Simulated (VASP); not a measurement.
# ZnSe: single point with PBE

ZnSe:

```xyz
2
Lattice="0.0000 2.8665 2.8665 2.8665 0.0000 2.8665 2.8665 2.8665 0.0000" Properties=species:S:1:pos:R:3 pbc="T T T"
Zn    0.0000    0.0000    0.0000
Se    1.4332    1.4332    1.4332
```

```
Program             : VASP 6.6.1
Task                : single point
Functional          : PBE
Potentials or basis : VASP PAW PBE potentials, release 64 (Zn, Se)
Cutoff              : 500 eV
k mesh              : 8 × 8 × 8
Occupations         : gaussian, width 0.02 eV
Spin                : no spin polarisation
```

- Pressure: 0.2 GPa
- Band gap on the k mesh: 1.15 eV

Levels at points of the mesh, in eV from the valence-band top:
| k point | band 6 | band 7 | band 8 | band 9 | band 10 | band 11 | band 12 | band 13 |
| --- | --- | --- | --- | --- | --- | --- | --- | --- |
| (0.00, 0.00, 0.00) | -6.09 | 0.00 | 0.00 | 0.00 | 1.15 | 5.81 | 5.81 | 5.81 |
| (0.50, 0.00, 0.00) | -5.94 | -5.01 | -0.82 | -0.82 | 2.48 | 6.38 | 6.38 | 8.48 |
| (0.50, 0.50, 0.00) | -5.92 | -4.60 | -2.06 | -2.06 | 3.06 | 3.46 | 10.49 | 11.01 |

Wall time 21 s on 1 thread of Intel(R) Xeon(R) Processor (Emerald Rapids) (shared host), peak memory 0.18 GiB.
